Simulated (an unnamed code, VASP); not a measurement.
## Two plane-wave programs on Be

INCAR

```
SYSTEM = Be
PREC     = Accurate       ! precision mode
ENCUT    = 520            ! plane-wave cutoff, eV
EDIFF    = 1E-6           ! SCF threshold, eV
ISMEAR   = 0              ! smearing method
SIGMA    = 0.15           ! smearing width, eV
LREAL    = .False.        ! projectors in reciprocal space
LASPH    = .True.         ! aspherical terms in the spheres
NELM     = 80             ! most SCF steps
ALGO     = Normal         ! electronic algorithm
ISIF     = 2              ! what is computed and relaxed
LWAVE    = .False.        ! write WAVECAR
LCHARG   = .False.        ! write CHGCAR
GGA      = PS             ! functional
NBANDS   = 9              ! bands
```

The input KPOINTS:

```
regular mesh
0
Gamma
  24 24 14
  0 0 0
```

File POSCAR:

```
Be
1.0
    2.3339945147      0.0000000000      0.0000000000
   -1.1669972574      2.0212985420      0.0000000000
    0.0000000000      0.0000000000      3.5468865000
Be
2
Direct
    0.3333333333      0.6666666667      0.2500000000
    0.6666666667      0.3333333333      0.7500000000
```

Input for the unnamed code:

```yaml
crystal:
  lattice:
    - [2.3339945147, 0.0, 0.0]
    - [-1.1669972574, 2.021298542, 0.0]
    - [0.0, 0.0, 3.5468865]
  atoms:
    - { symbol: Be, position: [0.3333333333, 0.6666666667, 0.25] }
    - { symbol: Be, position: [0.6666666667, 0.3333333333, 0.75] }
basis:
  ecutwfc: 420
kpoints:
  mp_grid: { grid: [24, 24, 14] }
hamiltonian:
  xc: pbesol
scf:
  occupations: { method: gaussian, width: 0.15 }
output:
  forces: true
  stress: true
  eigenvalues: true
```

Change from the starting cell: strain +0.015 along x and y, -0.015 along z, atoms carried along.

Alike in both runs: task single point; functional PBEsol; k mesh 24 × 24 × 14; occupations gaussian, width 0.15 eV; no spin polarisation.

|  | VASP | unnamed code |
| --- | --- | --- |
| version | VASP 6.6.1 | unnamed code |
| potentials or method | VASP PAW PBE potentials, release 64 (Be) | scalar-relativistic, plane waves, PAW |
| plane-wave cutoff (eV) | 520 | 420 |
| valence electrons in the cell | 4 | 4 |

VASP gave:

| Item | Value |
| --- | --- |
| gap on the k mesh at the Fermi level (eV) | none |
| pressure (GPa) | -6.5 |
| traceless stress, the component that is largest in VASP (GPa) | 6.36 |

Estimate the unnamed code's values.

gap on the k mesh at the Fermi level (eV): none; pressure (GPa): -6.8; traceless stress, the component that is largest in VASP (GPa): 6.29.

VASP's potentials were made for PBE, not for PBEsol. A gap of «none» marks a metal or a gap that the smearing closes.

How long it took:

|  | unnamed code | VASP |
| --- | --- | --- |
| wall time | 3.4 s | not given |
| run on | 1 thread | 1 core |
| processor | Arm Neoverse V1 | Intel Xeon 6975P-C (Granite Rapids) |
| launch command | `dft run input.yaml --threads 1 --pin off --max-ram 2560MiB --backend cpu --events-out ev --progress --plain --runs-dir out` | `mpirun -np 1 vasp_std > vasp.out` |

Each time is that of a single run on a host shared with other jobs, which can slow it. A time includes anything else that the run computed. The unnamed code was a development build. These times show the scale of the cost.
